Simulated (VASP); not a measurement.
Crystal: Mg2O5.

```
Mg O
1.0
     4.38167    0.00000    0.00000
    -2.19084    3.79464    0.00000
     0.00000    0.00000    5.05889
Mg O
2 5
Direct
  0.33333 0.66667 0.00000
  0.66667 0.33333 0.00000
  0.50000 0.00000 0.50000
  0.00000 0.50000 0.50000
  0.50000 0.50000 0.50000
  0.00000 0.00000 0.15346
  0.00000 0.00000 0.84654
```

The cell was generated, and may not be a known phase.

| Property | Result |
| --- | --- |
| Program | VASP 6.6.1 |
| Task | relaxation of cell and atoms |
| Functional | PBE |
| Potentials or basis | VASP PAW PBE potentials, release 64 (Mg, O) |
| Cutoff | 600 eV |
| k mesh | 4 × 4 × 3 |
| Occupations | gaussian, width 0.2 eV |
| Spin | no spin polarisation |

At the start: pressure -11.7 GPa; volume 12.02 Å³/atom.

Problem. How do energy, volume and symmetry change on relaxing?

Solution. Over 21 steps the energy falls by 1360.3 meV/atom and the volume is 10.60 Å³/atom (-11.8 %); space group P6/mmm (No. 191, to 0.1 Å) before and after.

Step by step:
```
step  energy change (eV)  largest force (eV/Å)  pressure (GPa)  volume (Å³)
   1              0.0000                0.1698          -11.71        84.11
   2             -0.8440                2.7628           -1.89        73.78
   3             -0.9923                4.7041            4.87        69.64
   4             -1.3484                3.9715            7.04        67.46
   5             -2.3100                2.0138           17.66        60.99
   6             -2.6312                1.9128           73.97        48.45
   7             -2.8547                2.0081           32.73        56.01
   8             -3.0702                0.5233           48.95        52.21
   9             -3.4430                0.9181           52.64        51.47
  10             -3.7567                3.5559           66.28        49.74
  11             -4.5945                3.6030           59.12        51.06
  12             -6.6467                3.4858           42.59        55.02
  13             -8.6228                2.4076           26.23        62.85
  14             -8.6494                1.6180           24.45        64.97
  15             -9.2514                0.0836           13.32        68.22
  16             -9.4745                1.4392            5.26        71.47
  17             -9.4850                1.7406            3.53        72.32
  18             -9.4762                2.0441           -0.86        73.43
  19             -9.5075                0.1564            1.43        72.81
  20             -9.5136                0.1266            1.04        73.16
  21             -9.5221                0.0315           -0.10        74.20
```

Final structure:
```
Mg O
1.0
     5.28943    0.00000    0.00000
    -2.64471    4.58078    0.00000
     0.00000    0.00000    3.06252
Mg O
2 5
Direct
  0.33333 0.66667 0.00000
  0.66667 0.33333 0.00000
  0.50000 0.00000 0.50000
  0.00000 0.50000 0.50000
  0.50000 0.50000 0.50000
  0.00000 0.00000 0.19697
  0.00000 0.00000 0.80303
```

Caveat: the k points lie up to 0.68 Å⁻¹ apart in the final cell; a cell axis changed by over 15 % at a fixed basis, so the end point is rough.

Timing: the PBE cell relaxation behind this (7 atoms in its input) took 6.5 min of wall time on one MPI rank of Intel Xeon 8481C. Launch command: `mpirun -np 1 vasp_std > vasp.out`. The host was shared with other jobs, which can slow a run.
